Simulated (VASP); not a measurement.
**Al2Cu: single point with PBE**

The system is Al2Cu.

```
Al Cu
1.0
     0.00000    0.00000    4.87700
    -3.03350    3.03350    2.43850
    -3.03350   -3.03350    2.43850
Al Cu
4 2
Direct
  0.15810 0.50000 0.18380
  0.34190 0.81620 0.50000
  0.84190 0.50000 0.81620
  0.65810 0.18380 0.50000
  0.25000 0.00000 0.00000
  0.75000 0.00000 0.00000
```

```json
{
 "Program": "VASP 6.6.1",
 "Task": "single point",
 "Functional": "PBE",
 "Potentials or basis": "VASP PAW PBE potentials, release 64 (Al, Cu)",
 "Cutoff": "520 eV",
 "k mesh": "10 × 10 × 10",
 "Occupations": "gaussian, width 0.05 eV",
 "Spin": "no spin polarisation",
 "Dipole correction": "no",
 "k mesh for the DOS": "15 × 15 × 15",
 "Occupations for the DOS": "tetrahedron",
 "Further INCAR settings": "ALGO = Fast; EDIFF = 1e-06"
}
```

- Valence electrons inside the program's atomic spheres: Al 0.76; Cu 10.12

Levels at points of the mesh, in eV from the Fermi level:
```csv
k point,band 15,band 16,band 17,band 18,band 19,band 20
"(0.00, 0.00, 0.00)",-1.28,-1.14,-1.14,-0.80,-0.37,0.07
```

Wall time 4.7 min on 1 thread of Intel(R) Xeon(R) 6975P-C (Granite Rapids) (shared host), peak memory 0.59 GiB.
